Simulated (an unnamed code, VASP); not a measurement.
## HfO2 in VASP and in the unnamed code

The input POSCAR:

```
HfO2
1.0
    0.0000000000      2.6556190372      2.5923900125
    2.6556190372      0.0000000000      2.5923900125
    2.6556190372      2.6556190372      0.0000000000
Hf O
1 2
Direct
    0.0000000000      0.0000000000      0.0000000000
    0.2500000000      0.2500000000      0.2500000000
    0.7500000000      0.7500000000      0.7500000000
```

Contents of INCAR.step1:

```
SYSTEM = HfO2
  PREC = Accurate
  ENCUT = 520
  ISMEAR = 0
  SIGMA = 0.05
  LREAL = .FALSE.
  LASPH = .TRUE.
  NELM = 100
  NBANDS = 18
  GGA = PE
  ALGO = Normal
  EDIFF = 1E-4
  LWAVE = .TRUE.
  LCHARG = .FALSE.
```

The input INCAR.step2:

```
SYSTEM = HfO2
  PREC = Accurate
  ENCUT = 520
  EDIFF = 1E-7
  ISMEAR = 0
  SIGMA = 0.05
  LREAL = .FALSE.
  LASPH = .TRUE.
  NELM = 100
  ALGO = Normal
  ISIF = 2
  LWAVE = .FALSE.
  LCHARG = .TRUE.
  METAGGA = R2SCAN
  LMIXTAU = .TRUE.
  LELF = .TRUE.
  LVHAR = .TRUE.
  NBANDS = 18
  ISTART = 1
```

Contents of KPOINTS:

```
Automatic mesh
0
G
  8 8 8
  0 0 0
```

Input for the unnamed code:

```yaml
crystal:
  lattice:
    - [0.0, 2.6556190372, 2.5923900125]
    - [2.6556190372, 0.0, 2.5923900125]
    - [2.6556190372, 2.6556190372, 0.0]
  atoms:
    - { symbol: Hf, position: [0.0, 0.0, 0.0] }
    - { symbol: O, position: [0.25, 0.25, 0.25] }
    - { symbol: O, position: [0.75, 0.75, 0.75] }
basis:
  ecutwfc: 500
kpoints:
  mp_grid: { grid: [8, 8, 8] }
hamiltonian:
  xc: r2scan
scf:
  occupations: { method: gaussian, width: 0.05 }
output:
  forces: true
  stress: true
  eigenvalues: true
```

Change from the starting cell: strain +0.050 along x and y, +0.025 along z, atoms carried along.

Alike in both runs: task single point; functional r2SCAN; k mesh 8 × 8 × 8; occupations gaussian, width 0.05 eV; no spin polarisation.

|  | VASP | unnamed code |
| --- | --- | --- |
| version | VASP 6.6.1 | unnamed code |
| potentials or method | VASP PAW PBE potentials, release 64 (Hf_pv, O) | scalar-relativistic, plane waves, PAW |
| plane-wave cutoff (eV) | 520 | 500 |
| valence electrons in the cell | 22 | 38 |

```csv
,VASP,unnamed code,unnamed code less VASP
gap on the k mesh at the Fermi level (eV),3.77,3.78,+0.019
least direct gap on the mesh (eV),3.77,3.78,+0.018
pressure (GPa),-28.4,-25.6,+2.84
"traceless stress, the component that is largest in VASP (GPa)",6.81,6.72,-0.088
```

VASP's potentials were made for PBE, not for r2SCAN. The functional is the same, so the differences come from potentials, cutoffs and numerics. VASP's potentials hold 22 valence electrons a cell and the unnamed code's 38, so a difference there can come from the potentials and not from the codes.

Spin-orbit coupling is off throughout.

How long it took:

|  | VASP | unnamed code |
| --- | --- | --- |
| wall time | not given | 4 s |
| run on | 1 core | 2 threads |
| processor | Intel Xeon Platinum 8488C (Sapphire Rapids) | virtual AMD Turin (Zen 5) |
| launch command | `mpirun -np 1 vasp_std > vasp.out` | `dft run input.yaml --threads 2 --pin off --max-ram 5120MiB --backend cpu --events-out ev --progress --plain --runs-dir out` |

Each run was timed once on a shared host, so it is rough. A run may also have computed things that aren't shown. The unnamed code was a development build. These times show the scale of the cost.
